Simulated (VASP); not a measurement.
Write the native input for VASP 6.6.1 that does the following.

| Quantity | Value |
| --- | --- |
| Task | single point |
| Functional | PBE |
| Dispersion | D3(BJ) |
| Potentials or basis | VASP PAW PBE potentials, release 64 (O, H) |
| Cutoff | 600 eV |
| k mesh | 8 × 8 × 8 |
| Occupations | fermi-dirac, width 0.1 eV |
| Spin | no spin polarisation |
| Dipole correction | no |
| Further INCAR settings | ALGO = Normal; EDIFF = 1e-06; NBANDS = 10 |

The structure of HO lies in POSCAR:

```
HO
1.0
    0.0000000000      1.9030770000      1.9030770000
    1.9030770000      0.0000000000      1.9030770000
    1.9030770000      1.9030770000      0.0000000000
O H
1 1
Direct
    0.5000000000      0.5000000000      0.5000000000
    0.0000000000      0.0000000000      0.0000000000
```

One way to write it, as run:

INCAR

```
SYSTEM = HO
ALGO = Normal
EDIFF = 1E-6
ENCUT = 600
GGA = PE
GGA_COMPAT = .False.
ISIF = 2
ISMEAR = -1
IVDW = 12
LASPH = .True.
LCHARG = .True.
LELF = .True.
LREAL = .False.
LVHAR = .True.
LWAVE = .False.
NBANDS = 10
NELM = 120
PREC = Accurate
SIGMA = 0.1
```

KPOINTS

```
k-points
0
Gamma
  8 8 8
  0 0 0
```

Potentials or basis: VASP PAW PBE potentials, release 64 (O, H).

Launch:

```console
$ cat potpaw_PBE.64/O/POTCAR potpaw_PBE.64/H/POTCAR > POTCAR
$ mpirun -np 1 vasp_std > vasp.out
```

Results of the run:

```json
{"Pressure": "-29.2 GPa", "Band gap on the k mesh": "zero (an odd number of electrons rules out a gap without spin polarisation)", "Dispersion energy per atom": "-0.108 eV"}
```

Caveat: three body term missing; the cell stands under tension; an odd number of electrons without spin polarisation forces a metal; a magnetic or distorted state may lie lower.

Wall time 13 s on 1 thread of AMD EPYC 7R13, on a shared host, peak memory 0.11 GiB.
